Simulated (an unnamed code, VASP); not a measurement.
**Two plane-wave programs on PbO2**

```xyz
24
Lattice="5.0826 0.0000 0.0000 0.0000 6.1386 0.0000 0.0000 0.0000 25.3061" Properties=species:S:1:pos:R:3 pbc="T T T"
O     0.9758    5.9814    7.5000
O     1.5655    2.9121    7.5000
O     3.5172    5.5045    9.2557
O     4.1068    2.4352    9.2557
O     0.9758    4.0511   10.3501
O     1.5655    0.9818   10.3501
O     3.5172    3.5741   12.1058
O     4.1068    0.5048   12.1058
O     0.9758    2.1208   13.2003
O     1.5655    5.1901   13.2003
O     3.5172    1.6438   14.9560
O     4.1068    4.7131   14.9560
O     0.9758    0.1905   16.0504
O     1.5655    3.2598   16.0504
O     3.5172    5.8521   17.8061
O     4.1068    2.7828   17.8061
Pb    0.0000    4.2083    8.3779
Pb    2.5413    1.1390    8.3779
Pb    0.0000    2.2780   11.2280
Pb    2.5413    5.3473   11.2280
Pb    0.0000    0.3477   14.0781
Pb    2.5413    3.4170   14.0781
Pb    0.0000    4.5560   16.9283
Pb    2.5413    1.4867   16.9283
```

Alike in both runs: task single point; functional PBE; k mesh 7 × 6 × 1; occupations gaussian, width 0.1 eV; no spin polarisation.

|  | VASP | unnamed code |
| --- | --- | --- |
| version | VASP 6.6.1 | unnamed code |
| potentials or method | VASP PAW PBE potentials, release 64 (O, Pb_d) | scalar-relativistic, plane waves, PAW |
| plane-wave cutoff (eV) | 520 | 420 |
| valence electrons in the cell | 208 | 208 |

The unnamed code gave:

| Item | Value |
| --- | --- |
| gap on the k mesh at the Fermi level (eV) | 0.06 |
| least direct gap on the mesh (eV) | 0.06 |
| rms of the force components (eV/Å) | 0.456 |

What did VASP give for the same quantities?

gap on the k mesh at the Fermi level (eV): 0.06; least direct gap on the mesh (eV): 0.06; rms of the force components (eV/Å): 0.451.

The unnamed code's warnings: xc potential rough in thin density.

Spin-orbit coupling is off throughout.

Cost of the runs:

- unnamed code: 67 s of wall time on 4 threads of an Arm Neoverse V2, started by `dft run input.yaml --threads 4 --pin off --max-ram 10240MiB --backend cpu --events-out ev --progress --plain --runs-dir out`.

Each time is that of a single run on a host shared with other jobs, which can slow it. A time includes anything else that the run computed. The unnamed code was a development build. These times show the scale of the cost.
